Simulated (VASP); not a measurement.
Here is a VASP 6.6.1 calculation.

Contents of POSCAR:

```
CaSe
1.0
    0.0000000000      2.9675351104      2.9675351104
    2.9675351104      0.0000000000      2.9675351104
    2.9675351104      2.9675351104      0.0000000000
Ca Se
1 1
Direct
    0.0000000000      0.0000000000      0.0000000000
    0.5000000000      0.5000000000      0.5000000000
```

The input INCAR.step1:

```
  PREC = Accurate
  ENCUT = 520
  EDIFF = 1E-5
  ISMEAR = 0
  SIGMA = 0.01
  LREAL = False
  LASPH = True
  NELM = 60
  ALGO = Normal
  ISIF = 2
  LWAVE = True
  NBANDS = 15
  GGA = PE
  KPAR = 2
```

Contents of INCAR.step2:

```
  PREC = Accurate
  ENCUT = 520
  EDIFF = 1E-6
  ISMEAR = 0
  SIGMA = 0.01
  LREAL = False
  LASPH = True
  NELM = 60
  ALGO = Normal
  ISIF = 2
  LWAVE = False
  LCHARG = True
  GGA = PE
  LHFCALC = True
  HFSCREEN = 0.2079
  PRECFOCK = Normal
  LVHAR = True
  NBANDS = 15
  ISTART = 1
  KPAR = 2
```

The input KPOINTS:

```
Automatic mesh
0
Gamma
  6 6 6
```

Potentials or basis: VASP PAW PBE potentials, release 64 (Ca_sv, Se).

Launch:

```sh
$ cat potpaw_PBE.64/Ca_sv/POTCAR potpaw_PBE.64/Se/POTCAR > POTCAR
$ cp INCAR.step1 INCAR
$ mpirun -np 2 vasp_std > vasp.out
$ cp INCAR.step2 INCAR
$ mpirun -np 2 vasp_std > vasp.out
```

(1) Predict the band gap on the k mesh.

(2) Estimate the pressure.

## Answers

(1) 3.01 eV (least direct gap 4.04 eV).

(2) 0.2 GPa.

Caveat: the PAW data sets were made with another functional, which shifts forces and pressure a little.

Run time: the HSE06 single point behind this (2 atoms in its input) took 13 min (wall time) on 2 MPI ranks of AMD EPYC 9R45 (Zen 5). The host was shared with other jobs, which can slow a run.
